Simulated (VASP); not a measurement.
Wanted: the native input for a VASP 6.6.1 run.

| Item | Value |
| --- | --- |
| Task | single point |
| Functional | PBE |
| Potentials or basis | VASP PAW PBE potentials, release 64 (Hg, Te) |
| Cutoff | 520 eV |
| k mesh | 16 × 16 × 16 |
| Occupations | gaussian, width 0.15 eV |
| Spin | no spin polarisation |
| Dipole correction | no |
| Further INCAR settings | ALGO = Fast; EDIFF = 1e-06; NBANDS = 16 |

The structure of HgTe lies in POSCAR:

```
HgTe
1.0
    0.0000000000      3.3247980766      3.1585581728
    3.3247980766      0.0000000000      3.1585581728
    3.3247980766      3.3247980766      0.0000000000
Hg Te
1 1
Direct
    0.0000000000      0.0000000000      0.0000000000
    0.7500000000      0.7500000000      0.7500000000
```

This cell differs from its parent crystal: strain +0.000 along x and y, -0.050 along z.

These files were run (other wordings do the same):

INCAR

```
  ALGO = Fast
  EDIFF = 1E-6
  ENCUT = 520
  GGA = PE
  ISIF = 2
  ISMEAR = 0
  LASPH = True
  LCHARG = False
  LREAL = False
  LWAVE = False
  NBANDS = 16
  NELM = 100
  PREC = Accurate
  SIGMA = 0.15
```

KPOINTS

```
k-points
0
Gamma
  16 16 16
```

Potentials or basis: VASP PAW PBE potentials, release 64 (Hg, Te).

Command:

```console
$ cat potpaw_PBE.64/Hg/POTCAR potpaw_PBE.64/Te/POTCAR > POTCAR
$ mpirun -np 1 vasp_std > vasp.out
```

It gave:

- Pressure: 2.0 GPa
- Band gap on the k mesh: 0.10 eV (least direct gap 0.15 eV)

Caveat: the cell differs from its parent crystal (strain +0.000 along x and y, -0.050 along z); the smearing spreads over this small gap; spin-orbit coupling is left out, which moves the levels of the heavy elements.

Run time: 9.8 min on 1 thread of Oxide Virtual Turin-like Processor (shared host), peak memory 0.49 GiB.
